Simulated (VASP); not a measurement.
# CuSi16 (a cell with a defect) in VASP: single point with PBE

Aim: the single point of CuSi16 (a cell with a defect) with PBE.

Program: VASP 6.6.1. These are calculated values, not measurements. Logs are shortened: lines on timing, memory, paths and dates and some standing lists are left out, and cuts for length are marked.

### Step 1. The cell of the first run

The cell holds a defect, 17 atoms: a = 7.679 Å, b = 7.679 Å, c = 7.679 Å, α = 60.00°, β = 60.00°, γ = 60.00°.

### Step 2. Single point, PBE

File INCAR:

```
PREC = Accurate ; ENCUT = 520
EDIFF = 1E-7 ; ISMEAR = 0
SIGMA = 0.02 ; LREAL = Auto
LASPH = T ; NELM = 80
ALGO = Normal ; ISIF = 2
LWAVE = F ; LCHARG = F
GGA = PE ; NELECT = 74.0
NBANDS = 52
```

File KPOINTS:

```
Automatic mesh
0
Gamma
  2 2 2
```

File POSCAR:

```
CuSi16
1.0
    0.0000000000      5.4300000000      5.4300000000
    5.4300000000      0.0000000000      5.4300000000
    5.4300000000      5.4300000000      0.0000000000
Si Cu
16 1
Direct
   -0.0024137201      0.0308708103     -0.0266816759
    0.1240669429      0.1180929098      0.1275205341
   -0.0013528545     -0.0113491713      0.5023320442
    0.1358975138      0.1253391344      0.6033059853
   -0.0048543278      0.5076329650      0.0017871087
    0.1138892265      0.6594735727      0.1128520258
    0.0014862799      0.5082531308      0.4893144567
    0.1278455801      0.6142369245      0.6296244015
    0.5025764273     -0.0125839779      0.0073005525
    0.6296734807      0.1182047882      0.1280622468
    0.5106274401     -0.0113583794      0.5028202578
    0.6259095764      0.1147162063      0.6342151013
    0.4953581031      0.5075890424      0.0021063536
    0.6233787293      0.6128258748      0.1406713628
    0.5000334254      0.4883656538      0.5122043278
    0.6288090239      0.6141920810      0.6298441989
    0.2537312155      0.2884584715      1.2032021179
```

Potentials or basis: VASP PAW PBE potentials, release 64 (Si, Cu).

On the command line:

```bash
> cat potpaw_PBE.64/Si/POTCAR potpaw_PBE.64/Cu/POTCAR > POTCAR
> mpirun -np 1 vasp_std > vasp.out
```

OUTCAR:

```text
PREC = Accurate
   ENCUT = 520
   EDIFF = 1E-7
   ISMEAR = 0
   LREAL = Auto
   LASPH = T
   NELM = 80
   ISIF = 2
   GGA = PE
   NELECT = 74.0

 ion  position               nearest neighbor table
   1  0.998  0.031  0.973-   2 2.32  10 2.32   4 2.33   6 2.33
   2  0.124  0.118  0.128-   1 2.32   3 2.35   9 2.37  17 2.38   5 2.44
   3  0.999  0.989  0.502-  12 2.34   8 2.35   2 2.35   4 2.36
   4  0.136  0.125  0.603-   1 2.33  11 2.36   3 2.36   7 2.40  17 2.52
   5  0.995  0.508  0.002-  14 2.33   8 2.34   6 2.40   2 2.44  17 2.51
   6  0.114  0.659  0.113-   1 2.33  17 2.34   7 2.37  13 2.40   5 2.40
   7  0.001  0.508  0.489-   8 2.34  16 2.34   6 2.37   4 2.40  17 2.76
   8  0.128  0.614  0.630-  15 2.33   5 2.34   7 2.34   3 2.35
   9  0.503  0.987  0.007-  12 2.34  14 2.35   2 2.37  10 2.37  17 2.73
  10  0.630  0.118  0.128-   1 2.32  11 2.35   9 2.37  17 2.39  13 2.44
  11  0.511  0.989  0.503-  12 2.34  16 2.35  10 2.35   4 2.36
  12  0.626  0.115  0.634-  11 2.34   3 2.34   9 2.34  15 2.34
  13  0.495  0.508  0.002-  14 2.34  16 2.34   6 2.40  10 2.44  17 2.51
  14  0.623  0.613  0.141-  15 2.33   5 2.33  13 2.34   9 2.35
  15  0.500  0.488  0.512-  14 2.33   8 2.33  16 2.33  12 2.34
  16  0.629  0.614  0.630-  15 2.33  13 2.34   7 2.34  11 2.35
  17  0.254  0.288  0.203-   6 2.34   2 2.38  10 2.39   5 2.51  13 2.51   4 2.52   9 2.73   7 2.76

  LATTYP: Found a face centered cubic cell.
 ALAT       =    10.8600000000

  Lattice vectors:

 A1 = (   0.0000000000,   5.4300000000,   5.4300000000)
 A2 = (   5.4300000000,   0.0000000000,   5.4300000000)
 A3 = (   5.4300000000,   5.4300000000,   0.0000000000)

Analysis of symmetry for initial positions (statically):
=====================================================================
 Subroutine PRICEL returns:
 Original cell was already a primitive cell.

 Routine SETGRP: Setting up the symmetry group for a
 face centered cubic supercell.

 Subroutine GETGRP returns: Found  1 space group operations
 (whereof  1 operations were pure point group operations)
 out of a pool of 48 trial point group operations.

The static configuration has the point symmetry C_1 .

Analysis of symmetry for dynamics (positions and initial velocities):
=====================================================================
 Subroutine PRICEL returns:
 Original cell was already a primitive cell.

 Routine SETGRP: Setting up the symmetry group for a
 face centered cubic supercell.

 Subroutine GETGRP returns: Found  1 space group operations
 (whereof  1 operations were pure point group operations)
 out of a pool of 48 trial point group operations.

The dynamic configuration has the point symmetry C_1 .

 Subroutine INISYM returns: Found  1 space group operations
 (whereof  1 operations are pure point group operations),
 and found     1 'primitive' translations

----------------------------------------------------------------------------------------

                                     Primitive cell

  volume of cell :     320.2060

  direct lattice vectors                    reciprocal lattice vectors
     0.000000000  5.430000000  5.430000000    -0.092081031  0.092081031  0.092081031
     5.430000000  0.000000000  5.430000000     0.092081031 -0.092081031  0.092081031
     5.430000000  5.430000000  0.000000000     0.092081031  0.092081031 -0.092081031

  length of vectors
     7.679179644  7.679179644  7.679179644     0.159489025  0.159489025  0.159489025

  position of ions in fractional coordinates (direct lattice)
     0.997586280  0.030870810  0.973318324
     0.124066943  0.118092910  0.127520534
     0.998647146  0.988650829  0.502332044
     0.135897514  0.125339134  0.603305985
     0.995145672  0.507632965  0.001787109
     0.113889226  0.659473573  0.112852026
[... 9 lines left out ...]
     0.628809024  0.614192081  0.629844199
     0.253731215  0.288458472  0.203202118

  ion indices of the primitive-cell ions
   primitive index   ion index
                 1           1
                 2           2
                 3           3
                 4           4
                 5           5
                 6           6
[... 9 lines left out ...]
                16          16
                17          17

----------------------------------------------------------------------------------------

 KPOINTS: Automatic mesh

Automatic generation of k-mesh.
 Grid dimensions read from file:
 generate k-points for:    2    2    2

 Generating k-lattice:

  Cartesian coordinates                     Fractional coordinates (reciprocal lattice)
    -0.046040516  0.046040516  0.046040516     0.500000000  0.000000000  0.000000000
     0.046040516 -0.046040516  0.046040516     0.000000000  0.500000000  0.000000000
     0.046040516  0.046040516 -0.046040516     0.000000000  0.000000000  0.500000000

  Length of vectors
     0.079744512  0.079744512  0.079744512

  Shift w.r.t. Gamma in fractional coordinates (k-lattice)
     0.000000000  0.000000000  0.000000000

 Subroutine IBZKPT returns following result:
 ===========================================

 Found      8 irreducible k-points:

 Following reciprocal coordinates:
            Coordinates               Weight
  0.000000  0.000000  0.000000      1.000000
  0.500000  0.000000  0.000000      1.000000
  0.000000  0.500000  0.000000      1.000000
  0.000000  0.000000  0.500000      1.000000
  0.500000  0.500000  0.500000      1.000000
  0.500000  0.500000  0.000000      1.000000
  0.000000  0.500000  0.500000      1.000000
  0.500000  0.000000  0.500000      1.000000
   k-points           NKPTS =      8   k-points in BZ     NKDIM =      8   number of bands    NBANDS=     52
   number of dos      NEDOS =    301   number of ions     NIONS =     17
   total plane-waves  NPLWV = 216000
   dimension x,y,z NGX =    60 NGY =   60 NGZ =   60
   dimension x,y,z NGXF=   120 NGYF=  120 NGZF=  120
   ions per type =              16   1
   NGX,Y,Z   is equivalent  to a cutoff of  12.99, 12.99, 12.99 a.u.
   NGXF,Y,Z  is equivalent  to a cutoff of  25.98, 25.98, 25.98 a.u.
 SYSTEM =  unknown system
   PREC   = accura    normal or accurate (medium, high low for compatibility)
   ISTART =      0    job   : 0-new  1-cont  2-samecut
   ICHARG =      2    charge: 1-file 2-atom 10-const
   ISPIN  =      1    spin polarized calculation?
   LNONCOLLINEAR =      F non collinear calculations
   LSORBIT =      F    spin-orbit coupling
   LASPH  =      T    aspherical Exc in radial PAW
   ENCUT  =  520.0 eV  38.22 Ry    6.18 a.u.  14.28 14.28 14.28*2*pi/ulx,y,z
   NELM   =     80;   NELMIN=  2; NELMDL= -5     # of ELM steps
   EDIFF  = 0.1E-06   stopping-criterion for ELM
   LREAL  =      T    real-space projection
   EDIFFG = 0.1E-05   stopping-criterion for IOM
   NSW    =      0    number of steps for IOM
   IBRION =     -1    ionic relax: 0-MD 1-quasi-New 2-CG
   NFREE  =      0    steps in history (QN), initial steepest desc. (CG)
   ISIF   =      2    stress and relaxation
   ISYM   =      2    0-nonsym 1-usesym 2-fastsym
   POTIM  = 0.5000    time-step for ionic-motion
   TEBEG  =    0.0;   TEEND  =   0.0 temperature during run
   PSTRESS=    0.0 pullay stress
   NELECT =      74.0000    total number of electrons
   NUPDOWN=      -1.0000    fix difference up-down
   EMIN   =  10.00;   EMAX   =-10.00  energy-range for DOS
   EFERMI =   0.00;   METHOD = LEGACY
   ISMEAR =     0;   SIGMA  =   0.02  broadening in eV -4-tet -1-fermi 0-gaus
   EFERMI_NEDOS =   21; number of points for ismear=-14 and -15
   IALGO  =     38    algorithm
   IMIX   =      4    mixing-type and parameters
     AMIX     =   0.40;   BMIX     =  1.00
     AMIX_MAG =   1.60;   BMIX_MAG =  1.00
  volume/ion in A,a.u.               =      18.84       127.11
  Fermi-wavevector in a.u.,A,eV,Ry     =   1.004636  1.898488 13.732283  1.009294
  Thomas-Fermi vector in A             =   2.137265
   LORBIT       =      0    0 simple, 1 ext, 2 COOP (PROOUT), +10 PAW based schemes
   GGA     = PE    functional components
   LHFCALC =     F    Hartree Fock is set to
   AEXX    =    0.0000 exact exchange contribution
   IVDW    =     0    specifies the selected vdW correction
   LEPSILON=     F    determine dielectric tensor
   LRPA    =     F    only Hartree local field effects (RPA)
 non-spin polarized calculation
 Gauss-broadening in eV      SIGMA  =   0.02
  energy-cutoff  :      520.00
  volume of cell :      320.21
 maximum number of plane-waves:      8646
 NGX is ok and might be reduce to    60

 number of electron      73.9999994 magnetization

 Free energy of the ion-electron system (eV)
  ---------------------------------------------------
  ext. energy  EPLUGINS =         0.00000000
  ---------------------------------------------------
  free energy    TOTEN  =       -94.21817126 eV

  energy without entropy =      -94.21817126  energy(sigma->0) =      -94.21817126

 E-fermi :   6.3606     XC(G=0):  -9.6085

 val. band max:        6.2497809885   @ k =   0.0000   0.0000   0.0000
 cond. band min:       6.5236168239   @ k =   0.0000   0.0000   0.0000
 fundamental gap:      0.2738358353
 Fermi energy:         6.3606342597

 k-point     1 :       0.0000    0.0000    0.0000
  band No.  band energies     occupation
      1      -5.8948      2.00000
      2      -3.5399      2.00000
      3      -3.5113      2.00000
      4      -3.4800      2.00000
      5      -3.4672      2.00000
      6      -2.0365      2.00000
[... 41 lines left out ...]
     48       8.4622      0.00000
     49       8.6712      0.00000

 k-point     2 :       0.5000    0.0000    0.0000
  band No.  band energies     occupation
      1      -5.2148      2.00000
      2      -4.9463      2.00000
      3      -3.2975      2.00000
      4      -3.2660      2.00000
      5      -3.1607      2.00000
      6      -3.0379      2.00000
[... 304 lines left out ...]
 k-point     8 :       0.5000    0.0000    0.5000
  band No.  band energies     occupation
      1      -4.9341      2.00000
      2      -4.7187      2.00000
      3      -3.8717      2.00000
      4      -3.7797      2.00000
      5      -3.7455      2.00000
      6      -3.7380      2.00000
[... 41 lines left out ...]
     48      10.4898      0.00000
     49      10.5163      0.00000
 [bands above 49 left out]

------------------------ aborting loop because EDIFF is reached ----------------------------------------

  FORCE on cell =-STRESS in cart. coord.  units (eV):
  Direction    XX          YY          ZZ          XY          YZ          ZX
  --------------------------------------------------------------------------------------
  -------------------------------------------------------------------------------------
  Total       -2.1759823     -1.5593720     -1.5851425     -0.2079161      0.3375866      0.2188212
  in kB      -10.8877077     -7.8024470     -7.9313921     -1.0403256      1.6891427      1.0948901
  external PRESSURE =      -8.8738490 kB  Pullay stress =       0.0000000 kB

 VOLUME and BASIS-vectors are now :
 -----------------------------------------------------------------------------
  energy-cutoff  :      520.00
  volume of cell :      320.21
      direct lattice vectors                 reciprocal lattice vectors
     0.000000000  5.430000000  5.430000000    -0.092081031  0.092081031  0.092081031
     5.430000000  0.000000000  5.430000000     0.092081031 -0.092081031  0.092081031
     5.430000000  5.430000000  0.000000000     0.092081031  0.092081031 -0.092081031

 POSITION                                       TOTAL-FORCE (eV/Angst)
 -----------------------------------------------------------------------------------
      5.45275     10.70201      5.58452        -0.000294      0.004646     -0.004495
      1.33368      1.36612      1.31493        -0.002857     -0.015919     -0.011649
      8.09604      8.15032     10.79103         0.007382      0.004790      0.006510
      3.95654      4.01388      1.41851         0.013092      0.002637     -0.005578
      2.76615      5.41335      8.16009        -0.004978     -0.003670      0.000360
      4.19373      1.23120      4.19936         0.008172     -0.003488      0.003083
[... 9 lines left out ...]
      6.75512      6.83449      6.74950        -0.001553     -0.004175     -0.000551
      2.66972      2.48115      2.94409        -0.008707      0.012774     -0.007108
 -----------------------------------------------------------------------------------
    total drift:                                0.001519     -0.000710      0.001625

  FREE ENERGIE OF THE ION-ELECTRON SYSTEM (eV)
  ---------------------------------------------------
  free  energy   TOTEN  =       -94.2181712608 eV

  energy  without entropy=      -94.2181712608  energy(sigma->0) =      -94.21817126
```

It took 7.8 min on 1 thread of Intel Xeon Platinum 8259CL at 2.50GHz (Skylake/Cascade Lake), shared host; peak memory 0.5 GiB.

What came out:

| Property | Result |
| --- | --- |
| Free energy | -94.2182 eV |
| Largest force | 0.020 eV/Å |

Forces in eV/Å, atoms in the order of the input:
```
Si   0.000  0.005 -0.004
Si  -0.003 -0.016 -0.012
Si   0.007  0.005  0.007
Si   0.013  0.003 -0.006
Si  -0.005 -0.004  0.000
Si   0.008 -0.003  0.003
Si  -0.005  0.006 -0.010
Si  -0.003 -0.002  0.005
Si  -0.002 -0.002  0.008
Si  -0.006  0.011  0.014
Si   0.003 -0.005 -0.003
Si  -0.003 -0.005  0.001
Si  -0.008 -0.002  0.006
Si   0.009  0.001 -0.003
Si   0.005  0.002  0.000
Si  -0.002 -0.004 -0.001
Cu  -0.009  0.013 -0.007
```

Caveat: the k points lie up to 0.50 Å⁻¹ apart; the cell carries a net charge on a neutralising background, which shifts energy and pressure; the cell is charged against a uniform background, so pressure and absolute levels hang on convention.
